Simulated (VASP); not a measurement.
# HgTe (P3_121) in VASP: a series of runs

Aim: see how the results for HgTe move with the level of theory and the settings. Levels: PBEsol, LDA. Tasks: single point.

Everything below comes from runs of VASP 6.6.1. Logs are shortened: lines on timing, memory, paths and dates and some standing lists are left out, and cuts for length are marked.

## 1. The cell of the first run

It takes space group P3_121 (No. 152, trigonal). The conventional cell has a = 4.717 Å, b = 4.717 Å, c = 10.560 Å, α = 90.00°, β = 90.00°, γ = 120.00°. Hg (site symmetry 2) has 4 Te at 2.76 to 3.37 Å within 3.6 Å. Within 3.6 Å of Te (site symmetry 2) lie 4 Hg at 2.76 to 3.37 Å.

## 2. Single point, PBEsol (volume scaled by 1.04)

INCAR reads:

```
PREC = Accurate
ENCUT = 520
EDIFF = 1E-6
ISMEAR = -1
SIGMA = 0.05
LREAL = F
LASPH = T
NELM = 100
ALGO = Normal
ISIF = 2
LWAVE = F
LCHARG = T
GGA = PS
LELF = T
LVHAR = T
NBANDS = 36
```

KPOINTS reads:

```
regular mesh
0
Gamma
  7 7 3
```

POSCAR reads:

```
HgTe
1.0
    4.7167002836      0.0000000000      0.0000000000
   -2.3583501418      4.0847822677      0.0000000000
    0.0000000000      0.0000000000     10.5603515884
Hg Te
3 3
Direct
    0.6838584700      0.0000000000      0.3333333333
    0.0000000000      0.6838584700      0.6666666667
    0.3161415300      0.3161415300      0.0000000000
    0.5144290500      0.0000000000      0.8333333333
    0.0000000000      0.5144290500      0.1666666667
    0.4855709500      0.4855709500      0.5000000000
```

Potentials or basis: VASP PAW PBE potentials, release 64 (Hg, Te).

Started as:

```sh
cat potpaw_PBE.64/Hg/POTCAR potpaw_PBE.64/Te/POTCAR > POTCAR
mpirun -np 1 vasp_std > vasp.out
```

OUTCAR:

```text
PREC = Accurate
   ENCUT = 520
   EDIFF = 1E-6
   ISMEAR = -1
   LREAL = F
   LASPH = T
   NELM = 100
   ISIF = 2
   GGA = PS

 ion  position               nearest neighbor table
   1  0.684  0.000  0.333-   5 2.76   6 2.76   5 3.37   6 3.37   5 3.74   6 3.74
   2  0.000  0.684  0.667-   4 2.76   6 2.76   4 3.37   6 3.37   4 3.74   6 3.74
   3  0.316  0.316  0.000-   5 2.76   4 2.76   5 3.37   4 3.37   4 3.74   5 3.74
   4  0.514  0.000  0.833-   2 2.76   3 2.76   2 3.37   3 3.37   2 3.74   3 3.74
   5  0.000  0.514  0.167-   1 2.76   3 2.76   1 3.37   3 3.37   1 3.74   3 3.74
   6  0.486  0.486  0.500-   2 2.76   1 2.76   2 3.37   1 3.37   1 3.74   2 3.74

  LATTYP: Found a hexagonal cell.
 ALAT       =     4.7167002836
 C/A-ratio  =     2.2389278422

  Lattice vectors:

 A1 = (   4.7167002836,   0.0000000000,   0.0000000000)
 A2 = (  -2.3583501418,   4.0847822677,   0.0000000000)
 A3 = (   0.0000000000,   0.0000000000,  10.5603515884)

Analysis of symmetry for initial positions (statically):
=====================================================================
 Subroutine PRICEL returns:
 Original cell was already a primitive cell.

 Routine SETGRP: Setting up the symmetry group for a
 hexagonal supercell.

 Subroutine GETGRP returns: Found  6 space group operations
 (whereof  2 operations were pure point group operations)
 out of a pool of 24 trial point group operations.

The static configuration has the point symmetry C_2 .
 The point group associated with its full space group is D_3 .

Analysis of symmetry for dynamics (positions and initial velocities):
=====================================================================
 Subroutine PRICEL returns:
 Original cell was already a primitive cell.

 Routine SETGRP: Setting up the symmetry group for a
 hexagonal supercell.

 Subroutine GETGRP returns: Found  6 space group operations
 (whereof  2 operations were pure point group operations)
 out of a pool of 24 trial point group operations.

The dynamic configuration has the point symmetry C_2 .
 The point group associated with its full space group is D_3 .

 Subroutine INISYM returns: Found  6 space group operations
 (whereof  2 operations are pure point group operations),
 and found     1 'primitive' translations

----------------------------------------------------------------------------------------

                                     Primitive cell

  volume of cell :     203.4631

  direct lattice vectors                    reciprocal lattice vectors
     4.716700284  0.000000000  0.000000000     0.212012623  0.122405545  0.000000000
    -2.358350142  4.084782268  0.000000000     0.000000000  0.244811090  0.000000000
     0.000000000  0.000000000 10.560351588     0.000000000  0.000000000  0.094693817

  length of vectors
     4.716700284  4.716700284 10.560351588     0.244811090  0.244811090  0.094693817

  position of ions in fractional coordinates (direct lattice)
     0.683858470  0.000000000  0.333333333
     0.000000000  0.683858470  0.666666667
     0.316141530  0.316141530  0.000000000
     0.514429050  0.000000000  0.833333333
     0.000000000  0.514429050  0.166666667
     0.485570950  0.485570950  0.500000000

  ion indices of the primitive-cell ions
   primitive index   ion index
                 1           1
                 2           2
                 3           3
                 4           4
                 5           5
                 6           6

----------------------------------------------------------------------------------------

 KPOINTS: regular mesh

Automatic generation of k-mesh.
 Grid dimensions read from file:
 generate k-points for:    7    7    3

 Generating k-lattice:

  Cartesian coordinates                     Fractional coordinates (reciprocal lattice)
     0.030287518  0.017486506  0.000000000     0.142857143  0.000000000  0.000000000
     0.000000000  0.034973013  0.000000000     0.000000000  0.142857143  0.000000000
     0.000000000  0.000000000  0.031564606     0.000000000  0.000000000  0.333333333

  Length of vectors
     0.034973013  0.034973013  0.031564606

  Shift w.r.t. Gamma in fractional coordinates (k-lattice)
     0.000000000  0.000000000  0.000000000

 Subroutine IBZKPT returns following result:
 ===========================================

 Found     20 irreducible k-points:

 Following reciprocal coordinates:
            Coordinates               Weight
  0.000000  0.000000  0.000000      1.000000
  0.142857 -0.000000  0.000000      6.000000
  0.285714 -0.000000  0.000000      6.000000
  0.428571  0.000000  0.000000      6.000000
  0.142857  0.142857  0.000000      6.000000
  0.285714  0.142857  0.000000     12.000000
[... 12 lines left out ...]
  0.428571  0.142857  0.333333     12.000000
  0.285714  0.285714  0.333333     12.000000
   k-points           NKPTS =     20   k-points in BZ     NKDIM =     20   number of bands    NBANDS=     36
   number of dos      NEDOS =    301   number of ions     NIONS =      6
   total plane-waves  NPLWV = 103680
   dimension x,y,z NGX =    36 NGY =   36 NGZ =   80
   dimension x,y,z NGXF=    72 NGYF=   72 NGZF=  160
   ions per type =               3   3
   NGX,Y,Z   is equivalent  to a cutoff of  12.69, 12.69, 12.59 a.u.
   NGXF,Y,Z  is equivalent  to a cutoff of  25.38, 25.38, 25.19 a.u.
 SYSTEM =  unknown system
   PREC   = accura    normal or accurate (medium, high low for compatibility)
   ISTART =      0    job   : 0-new  1-cont  2-samecut
   ICHARG =      2    charge: 1-file 2-atom 10-const
   ISPIN  =      1    spin polarized calculation?
   LNONCOLLINEAR =      F non collinear calculations
   LSORBIT =      F    spin-orbit coupling
   LASPH  =      T    aspherical Exc in radial PAW
   ENCUT  =  520.0 eV  38.22 Ry    6.18 a.u.   8.77  8.77 19.64*2*pi/ulx,y,z
   NELM   =    100;   NELMIN=  2; NELMDL= -5     # of ELM steps
   EDIFF  = 0.1E-05   stopping-criterion for ELM
   LREAL  =      F    real-space projection
   EDIFFG = 0.1E-04   stopping-criterion for IOM
   NSW    =      0    number of steps for IOM
   IBRION =     -1    ionic relax: 0-MD 1-quasi-New 2-CG
   NFREE  =      0    steps in history (QN), initial steepest desc. (CG)
   ISIF   =      2    stress and relaxation
   ISYM   =      2    0-nonsym 1-usesym 2-fastsym
   POTIM  = 0.5000    time-step for ionic-motion
   TEBEG  =    0.0;   TEEND  =   0.0 temperature during run
   PSTRESS=    0.0 pullay stress
   NELECT =      54.0000    total number of electrons
   NUPDOWN=      -1.0000    fix difference up-down
   EMIN   =  10.00;   EMAX   =-10.00  energy-range for DOS
   EFERMI =   0.00;   METHOD = LEGACY
   ISMEAR =    -1;   SIGMA  =   0.05  broadening in eV -4-tet -1-fermi 0-gaus
   EFERMI_NEDOS =   21; number of points for ismear=-14 and -15
   IALGO  =     38    algorithm
   IMIX   =      4    mixing-type and parameters
     AMIX     =   0.40;   BMIX     =  1.00
     AMIX_MAG =   1.60;   BMIX_MAG =  1.00
  volume/ion in A,a.u.               =      33.91       228.84
  Fermi-wavevector in a.u.,A,eV,Ry     =   1.052069  1.988122 15.059598  1.106849
  Thomas-Fermi vector in A             =   2.187137
   LORBIT       =      0    0 simple, 1 ext, 2 COOP (PROOUT), +10 PAW based schemes
   GGA     = PS    functional components
   LHFCALC =     F    Hartree Fock is set to
   AEXX    =    0.0000 exact exchange contribution
   IVDW    =     0    specifies the selected vdW correction
   LEPSILON=     F    determine dielectric tensor
   LRPA    =     F    only Hartree local field effects (RPA)
 non-spin polarized calculation
  energy-cutoff  :      520.00
  volume of cell :      203.46
 maximum number of plane-waves:      5529
 NGX is ok and might be reduce to    36
   NGX = 17   NGY = 17   NGZ = 39

 number of electron      54.0000002 magnetization

 Free energy of the ion-electron system (eV)
  ---------------------------------------------------
  ext. energy  EPLUGINS =         0.00000000
  ---------------------------------------------------
  free energy    TOTEN  =       -12.66406113 eV

  energy without entropy =      -12.66400015  energy(sigma->0) =      -12.66403064

 E-fermi :   3.0012     XC(G=0):  -9.1082

 val. band max:        2.6947434917   @ k =   0.0000   0.0000   0.3333
 cond. band min:       3.2565890334   @ k =   0.0000   0.0000   0.0000
 fundamental gap:      0.5618455417
 Fermi energy:         3.0012133136

 k-point     1 :       0.0000    0.0000    0.0000
  band No.  band energies     occupation
      1      -8.9395      2.00000
      2      -8.1611      2.00000
      3      -8.1611      2.00000
      4      -4.3770      2.00000
      5      -4.3770      2.00000
      6      -4.1135      2.00000
[... 28 lines left out ...]
     35       7.2244      0.00000
     36       7.9466      0.00000

 k-point     2 :       0.1429   -0.0000    0.0000
  band No.  band energies     occupation
      1      -8.8519      2.00000
      2      -8.1479      2.00000
      3      -8.1251      2.00000
      4      -4.3949      2.00000
      5      -4.3852      2.00000
      6      -4.0896      2.00000
[... 28 lines left out ...]
     35       7.3974      0.00000
     36       7.9681      0.00000

 k-point     3 :       0.2857   -0.0000    0.0000
  band No.  band energies     occupation
      1      -8.6294      2.00000
      2      -8.1317      2.00000
      3      -8.0415      2.00000
      4      -4.3967      2.00000
      5      -4.3704      2.00000
      6      -4.0818      2.00000
[... 28 lines left out ...]
     35       7.8952      0.00000
     36       8.2914      0.00000
[... 586 lines left out ...]
 k-point    19 :       0.4286    0.1429    0.3333
  band No.  band energies     occupation
      1      -8.3099      2.00000
      2      -8.1737      2.00000
      3      -7.9626      2.00000
      4      -4.5686      2.00000
      5      -4.0915      2.00000
      6      -4.0280      2.00000
[... 28 lines left out ...]
     35       8.3959      0.00000
     36       8.9841      0.00000

 k-point    20 :       0.2857    0.2857    0.3333
  band No.  band energies     occupation
      1      -8.2702      2.00000
      2      -8.1715      2.00000
      3      -7.9722      2.00000
      4      -4.5678      2.00000
      5      -4.0804      2.00000
      6      -3.9833      2.00000
[... 28 lines left out ...]
     35       8.2075      0.00000
     36       8.5201      0.00000

------------------------ aborting loop because EDIFF is reached ----------------------------------------

  FORCE on cell =-STRESS in cart. coord.  units (eV):
  Direction    XX          YY          ZZ          XY          YZ          ZX
  --------------------------------------------------------------------------------------
  -------------------------------------------------------------------------------------
  Total       -3.4519561     -3.4519561     -4.2197128      0.0000000      0.0000000      0.0000000
  in kB      -27.1825553    -27.1825553    -33.2282834      0.0000000      0.0000000      0.0000000
  external PRESSURE =     -29.1977980 kB  Pullay stress =       0.0000000 kB

 VOLUME and BASIS-vectors are now :
 -----------------------------------------------------------------------------
  energy-cutoff  :      520.00
  volume of cell :      203.46
      direct lattice vectors                 reciprocal lattice vectors
     4.716700284  0.000000000  0.000000000     0.212012623  0.122405545  0.000000000
    -2.358350142  4.084782268  0.000000000     0.000000000  0.244811090  0.000000000
     0.000000000  0.000000000 10.560351588     0.000000000  0.000000000  0.094693817

 POSITION                                       TOTAL-FORCE (eV/Angst)
 -----------------------------------------------------------------------------------
      3.22556      0.00000      3.52012        -0.013306      0.000000      0.000000
     -1.61278      2.79341      7.04023         0.006653     -0.011524     -0.000000
      0.74557      1.29137      0.00000         0.006653      0.011524      0.000000
      2.42641      0.00000      8.80029        -0.211228     -0.000000      0.000000
     -1.21320      2.10133      1.76006         0.105614     -0.182929     -0.000000
      1.14515      1.98345      5.28018         0.105614      0.182929      0.000000
 -----------------------------------------------------------------------------------
    total drift:                                0.000000      0.000000     -0.000000

  FREE ENERGIE OF THE ION-ELECTRON SYSTEM (eV)
  ---------------------------------------------------
  free  energy   TOTEN  =       -12.6640611329 eV

  energy  without entropy=      -12.6640001467  energy(sigma->0) =      -12.66403064
```

It took 4.8 min on 1 thread of AMD EPYC 7R13, shared host; peak memory 0.35 GiB.

What came out:

```
Free energy            : -12.6641 eV
Pressure               : -2.9 GPa
Largest force          : 0.211 eV/Å
Band gap on the k mesh : 0.56 eV, indirect (least direct gap 0.71 eV)
```

Forces in eV/Å, atoms in the order of the input:
```
Hg  -0.013  0.000  0.000
Hg   0.007 -0.012  0.000
Hg   0.007  0.012  0.000
Te  -0.211  0.000  0.000
Te   0.106 -0.183  0.000
Te   0.106  0.183  0.000
```

Levels at points of the mesh, in eV from the valence-band top:
```tsv
k point	band 23	band 24	band 25	band 26	band 27	band 28	band 29	band 30	band 31	band 32
(0.00, 0.00, 0.00)	-1.14	-1.14	-0.15	-0.15	-0.15	0.56	2.09	2.09	3.07	3.07
```

Caveat: the PAW data sets were made with another functional, which shifts forces and pressure a little; spin-orbit coupling is left out, which moves the levels of the heavy elements.

## 3. Single point, PBEsol (volume scaled by 1.06)

INCAR reads:

```
PREC = Accurate
ENCUT = 520
EDIFF = 1E-6
ISMEAR = -1
SIGMA = 0.05
LREAL = False
LASPH = True
NELM = 60
ALGO = Normal
ISIF = 2
LWAVE = False
LCHARG = False
GGA = PS
NBANDS = 36
```

KPOINTS reads:

```
Automatic mesh
0
Gamma
  7 7 3
```

POSCAR: that of step 2 with these lines changed.

```diff
@@ -2,5 +2,5 @@
 1.0
-    4.7167002836      0.0000000000      0.0000000000
-   -2.3583501418      4.0847822677      0.0000000000
-    0.0000000000      0.0000000000     10.5603515884
+    4.7467437706      0.0000000000      0.0000000000
+   -2.3733718853      4.1108006906      0.0000000000
+    0.0000000000      0.0000000000     10.6276167879
 Hg Te
```

Potentials or basis: VASP PAW PBE potentials, release 64 (Hg, Te).

Started as:

```sh
cat potpaw_PBE.64/Hg/POTCAR potpaw_PBE.64/Te/POTCAR > POTCAR
mpirun -np 1 vasp_std > vasp.out
```

OUTCAR:

```text
PREC = Accurate
   ENCUT = 520
   EDIFF = 1E-6
   ISMEAR = -1
   LREAL = False
   LASPH = True
   NELM = 60
   ISIF = 2
   GGA = PS

 ion  position               nearest neighbor table
   1  0.684  0.000  0.333-   5 2.77   6 2.77   5 3.39   6 3.39   5 3.76   6 3.76
   2  0.000  0.684  0.667-   4 2.77   6 2.77   4 3.39   6 3.39   4 3.76   6 3.76
   3  0.316  0.316  0.000-   5 2.77   4 2.77   5 3.39   4 3.39   4 3.76   5 3.76
   4  0.514  0.000  0.833-   2 2.77   3 2.77   2 3.39   3 3.39   2 3.76   3 3.76
   5  0.000  0.514  0.167-   1 2.77   3 2.77   1 3.39   3 3.39   1 3.76   3 3.76
   6  0.486  0.486  0.500-   2 2.77   1 2.77   2 3.39   1 3.39   1 3.76   2 3.76

  LATTYP: Found a hexagonal cell.
 ALAT       =     4.7467437706
 C/A-ratio  =     2.2389278422

  Lattice vectors:

 A1 = (   4.7467437706,   0.0000000000,   0.0000000000)
 A2 = (  -2.3733718853,   4.1108006906,   0.0000000000)
 A3 = (   0.0000000000,   0.0000000000,  10.6276167879)

Analysis of symmetry for initial positions (statically):
=====================================================================
 Subroutine PRICEL returns:
 Original cell was already a primitive cell.

[... 178 lines left out ...]
 fundamental gap:      0.5358381081
 Fermi energy:         2.8119153018

 k-point     1 :       0.0000    0.0000    0.0000
  band No.  band energies     occupation
      1      -9.0036      2.00000
      2      -8.2583      2.00000
      3      -8.2583      2.00000
      4      -4.4739      2.00000
      5      -4.4739      2.00000
      6      -4.2158      2.00000
[... 769 lines left out ...]
     35       7.9997      0.00000
     36       8.3015      0.00000

------------------------ aborting loop because EDIFF is reached ----------------------------------------

  FORCE on cell =-STRESS in cart. coord.  units (eV):
  Direction    XX          YY          ZZ          XY          YZ          ZX
  --------------------------------------------------------------------------------------
  -------------------------------------------------------------------------------------
  Total       -4.1743219     -4.1743219     -5.1149218     -0.0000000      0.0000000      0.0000000
  in kB      -32.2506461    -32.2506461    -39.5176843     -0.0000000      0.0000000      0.0000000
  external PRESSURE =     -34.6729922 kB  Pullay stress =       0.0000000 kB

 VOLUME and BASIS-vectors are now :
 -----------------------------------------------------------------------------
  energy-cutoff  :      520.00
  volume of cell :      207.38
      direct lattice vectors                 reciprocal lattice vectors
     4.746743771  0.000000000  0.000000000     0.210670735  0.121630806  0.000000000
    -2.373371885  4.110800691  0.000000000     0.000000000  0.243261611  0.000000000
     0.000000000  0.000000000 10.627616788     0.000000000  0.000000000  0.094094473

 POSITION                                       TOTAL-FORCE (eV/Angst)
 -----------------------------------------------------------------------------------
      3.24610      0.00000      3.54254        -0.001801      0.000000     -0.000000
     -1.62305      2.81121      7.08508         0.000901     -0.001560      0.000000
      0.75032      1.29959      0.00000         0.000901      0.001560      0.000000
      2.44186      0.00000      8.85635        -0.317824     -0.000000      0.000000
     -1.22093      2.11472      1.77127         0.158912     -0.275244     -0.000000
      1.15244      1.99609      5.31381         0.158912      0.275244      0.000000
 -----------------------------------------------------------------------------------
    total drift:                               -0.000004     -0.000008     -0.000000

  FREE ENERGIE OF THE ION-ELECTRON SYSTEM (eV)
  ---------------------------------------------------
  free  energy   TOTEN  =       -12.5871765195 eV

  energy  without entropy=      -12.5870996546  energy(sigma->0) =      -12.58713809
```

Run time: 4.3 min. Hardware: 1 thread of AMD EPYC 7R13, shared host; peak memory 0.34 GiB.

Results:

```
Free energy            : -12.5872 eV
Pressure               : -3.5 GPa
Largest force          : 0.318 eV/Å
Band gap on the k mesh : 0.54 eV, indirect (least direct gap 0.68 eV)
```

Forces in eV/Å, atoms in the order of the input:
```
Hg  -0.002  0.000  0.000
Hg   0.001 -0.002  0.000
Hg   0.001  0.002  0.000
Te  -0.318  0.000  0.000
Te   0.159 -0.275  0.000
Te   0.159  0.275  0.000
```

Levels at points of the mesh, in eV from the valence-band top:
```tsv
k point	band 24	band 25	band 26	band 27	band 28	band 29	band 30	band 31
(0.00, 0.00, 0.00)	-1.11	-0.15	-0.15	-0.14	0.54	2.06	2.06	3.07
```

Caveat: the PAW data sets were made with another functional, which shifts forces and pressure a little; spin-orbit coupling is left out, which moves the levels of the heavy elements.

(Continued in part 2 of 2.)
